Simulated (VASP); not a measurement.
**AlN: single point with PBEsol**

The system is AlN.

```
Al N
1.0
    -3.11356    0.00000    0.00000
     0.00000    5.39284    0.00000
     1.55678   -2.69642   -4.98335
Al N
4 4
Direct
  0.02186 0.32777 0.99849
  0.52186 0.82777 0.99849
  0.22664 0.92073 0.49849
  0.72664 0.42073 0.49849
  0.78805 0.13120 0.61650
  0.28805 0.63120 0.61650
  0.07845 0.73530 0.11650
  0.57845 0.23530 0.11650
```

This cell differs from its parent crystal: atoms displaced along several vibrational modes.

| Item | Value |
| --- | --- |
| Program | VASP 6.6.1 |
| Task | single point |
| Functional | PBEsol |
| Potentials or basis | VASP PAW PBE potentials, release 64 (Al, N) |
| Cutoff | 520 eV |
| k mesh | 8 × 8 × 8 |
| Occupations | gaussian, width 0.05 eV |
| Spin | no spin polarisation |

The pressure is 0.8 GPa and the largest force is 1.100 eV/Å. The band gap on the k mesh is 4.03 eV.

Forces in eV/Å, atoms in the order of the input:
```
Al   0.426  0.969  0.129
Al   0.426  0.969  0.129
Al  -0.426 -0.969  0.129
Al  -0.426 -0.969  0.129
N   -0.173  1.078 -0.129
N   -0.173  1.078 -0.129
N    0.173 -1.078 -0.129
N    0.173 -1.078 -0.129
```

Stress tensor (GPa, compression positive):
```
 6.71  0.01  0.00
 0.01 -4.77  0.00
 0.00  0.00  0.43
```

Levels at points of the mesh, in eV from the valence-band top:
```tsv
k point	band 14	band 15	band 16	band 17	band 18	band 19
(0.00, 0.00, 0.00)	-0.42	-0.13	0.00	4.03	5.31	5.31
(0.50, 0.00, 0.00)	-1.97	-0.98	-0.98	6.09	6.09	7.07
(0.00, 0.50, 0.00)	-0.84	-0.64	-0.64	5.94	5.94	7.22
(0.50, 0.50, 0.00)	-1.26	-1.26	-0.67	4.94	4.94	5.47
(0.50, 0.50, 0.50)	-1.33	-1.33	-0.69	5.10	5.10	5.44
(0.00, 0.00, 0.50)	-0.77	-0.43	-0.43	5.20	5.77	6.27
```

Wall time 120 s on 1 thread of Intel(R) Xeon(R) 6975P-C (Granite Rapids), with other jobs on the host, peak memory 0.36 GiB.

Caveat: the cell differs from its parent crystal (atoms displaced along several vibrational modes); the stress differs along the axes, from -5 to 7 GPa; the PAW data sets were made with another functional, which shifts forces and pressure a little. A k mesh can miss the band edges.
